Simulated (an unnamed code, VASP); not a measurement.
**Two plane-wave programs on TiC3**

```xyz
4
Lattice="3.2002 0.0000 0.0000 0.0000 3.2002 0.0000 0.0000 0.0000 3.2002" Properties=species:S:1:pos:R:3 pbc="T T T"
Ti    0.0000    0.0000    0.0000
C     0.0000    1.6001    1.6001
C     1.6001    0.0000    1.6001
C     1.6001    1.6001    0.0000
```

Alike in both runs: functional r2SCAN; k mesh 6 × 6 × 6; occupations gaussian, width 0.1 eV; no spin polarisation.

The unnamed code relaxed the structure, and its values are those at the end. VASP's run is a single point on that final structure, the one shown.

|  | VASP | unnamed code |
| --- | --- | --- |
| version | VASP 6.6.1 | unnamed code |
| potentials or method | VASP PAW PBE potentials, release 64 (Ti_sv, C_h) | scalar-relativistic, plane waves, PAW |
| plane-wave cutoff (eV) | 1430 | 500 |
| valence electrons in the cell | 24 | 24 |

VASP gave:

| Property | Result |
| --- | --- |
| gap on the k mesh at the Fermi level (eV) | none |
| pressure (GPa) | 0.9 |

**Question.** What did the unnamed code give for the same quantities?

**Answer.** gap on the k mesh at the Fermi level (eV): none; pressure (GPa): 0.0.

VASP's potentials were made for PBE, not for r2SCAN. A gap of «none» marks a metal or a gap that the smearing closes.

Cost of the runs:

- unnamed code: 22 s of wall time on 1 thread of an AMD EPYC 7R43 (Zen 3), started by `dft run input.yaml --threads 1 --pin off --max-ram 2560MiB --backend cpu --events-out ev --progress --plain --runs-dir out`.

Each time is that of a single run on a shared host, so it is rough. The unnamed code's time covers its whole relaxation, of 5 steps. The unnamed code was a development build.
